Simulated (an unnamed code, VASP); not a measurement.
SiC: VASP beside the unnamed code

```
Si C
1.0
     3.07600    0.00000    0.00000
    -1.53800    2.66389    0.00000
     0.00000    0.00000    5.04800
Si C
2 2
Direct
  0.38964 0.77928 0.00000
  0.61036 0.22072 0.50000
  0.28225 0.56449 0.38500
  0.71775 0.43551 0.88500
```

Change from the starting cell: mode 4 (262.2 1/cm) frozen in, largest displacement -0.300 Å.

Alike in both runs: task single point; functional LDA; k mesh 12 × 12 × 6; occupations gaussian, width 0.05 eV; no spin polarisation.

|  | VASP | unnamed code |
| --- | --- | --- |
| version | VASP 6.6.1 | unnamed code |
| potentials or method | VASP PAW LDA potentials, release 64 (Si, C) | scalar-relativistic, plane waves, PAW |
| plane-wave cutoff (eV) | 520 | 420 |
| valence electrons in the cell | 16 | 16 |

The unnamed code gave:

- gap on the k mesh at the Fermi level (eV): 1.12
- least direct gap on the mesh (eV): 3.20
- pressure (GPa): -5.2
- traceless stress, the component that is largest in VASP (GPa): -7.81
- rms of the force components (eV/Å): 1.009

Problem. What did VASP give for the same quantities?

Solution. gap on the k mesh at the Fermi level (eV): 1.10; least direct gap on the mesh (eV): 3.19; pressure (GPa): -4.8; traceless stress, the component that is largest in VASP (GPa): -7.76; rms of the force components (eV/Å): 1.009.

LDA's correlation is that of Perdew and Zunger in VASP and of Perdew and Wang (1992) in the unnamed code. Atom by atom the forces differ by 0.002 eV/Å (rms over components).

Cost of the runs:

|  | VASP | unnamed code |
| --- | --- | --- |
| wall time | not given | 5 s |
| run on | 1 core | 2 threads |
| processor | Intel Xeon 6975P-C (Granite Rapids) | Intel Xeon Platinum 8259CL (Skylake/Cascade Lake) |
| launch command | `mpirun -np 1 vasp_std > vasp.out` | `dft run input.yaml --threads 2 --pin off --max-ram 5120MiB --backend cpu --events-out ev --progress --plain --runs-dir out` |

Each time is that of a single run on a shared host, so it is rough. A run may also have computed things that aren't shown. The unnamed code was a development build.
